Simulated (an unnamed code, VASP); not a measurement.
## One calculation of GaN, two programs

INCAR

```
PREC = Accurate
ENCUT = 520
EDIFF = 1E-7
ISMEAR = 0
SIGMA = 0.02
LREAL = False
LASPH = True
NELM = 60
ALGO = Normal
ISIF = 2
LWAVE = False
LCHARG = False
GGA = CA
IBRION = 2
NSW = 60
EDIFFG = -0.002
```

Contents of KPOINTS:

```
regular mesh
0
Gamma
  10 10 10
```

The input POSCAR:

```
GaN
1.0
    0.0000000000      2.2490778363      2.2490778363
    2.2490778363      0.0000000000      2.2490778363
    2.2490778363      2.2490778363      0.0000000000
Ga N
1 1
Direct
    0.0000000000      0.0000000000      0.0000000000
    0.2500000000      0.2500000000      0.2500000000
```

Input for the unnamed code:

```yaml
crystal:
  lattice:
    - [0.0, 2.2490778363, 2.2490778363]
    - [2.2490778363, 0.0, 2.2490778363]
    - [2.2490778363, 2.2490778363, 0.0]
  atoms:
    - { symbol: Ga, position: [0.0, 0.0, 0.0] }
    - { symbol: "N", position: [0.25, 0.25, 0.25] }
basis:
  ecutwfc: 420
kpoints:
  mp_grid: { grid: [10, 10, 10] }
hamiltonian:
  xc: lda
  pseudopotentials: { kind: paw, paw: { folder: soft_1 } }
scf:
  occupations: { method: gaussian, width: 0.02 }
output:
  forces: true
  stress: true
  eigenvalues: true
relax:
  adjacent_minimum: "off"
  f_tol: 0.002
  max_steps: 40
```

Change from the starting cell: strained cell.

Alike in both runs: task relaxation of the atoms; functional LDA; k mesh 10 × 10 × 10; occupations gaussian, width 0.02 eV; no spin polarisation.

|  | VASP | unnamed code |
| --- | --- | --- |
| version | VASP 6.6.1 | unnamed code |
| potentials or method | VASP PAW LDA potentials, release 64 (Ga_d, N), cutoff 520 eV | scalar-relativistic, plane waves, PAW |
| valence electrons in the cell | 18 | 18 |

VASP gave:

* gap on the k mesh at the Fermi level, each at its own relaxed structure (eV): 1.79

Question: Which values does the unnamed code return?

Answer: gap on the k mesh at the Fermi level, each at its own relaxed structure (eV): 1.77.

LDA's correlation is that of Perdew and Zunger in VASP and of Perdew and Wang (1992) in the unnamed code. The unnamed code's warnings: stress scf threshold loose.

Noted on VASP's run: the relaxation stopped at its first step, so nothing moved.

Run times:

- unnamed code: 0.73 s of wall time on 2 threads of an Intel Xeon 6975P-C (Granite Rapids), started by `dft run input.yaml --threads 2 --pin off --max-ram 6144MiB --backend cpu --events-out ev --progress --plain --runs-dir out`.

Each run was timed once on a shared host, so it is rough. The unnamed code's time covers its whole relaxation. The unnamed code was a development build. These times show the scale of the cost.
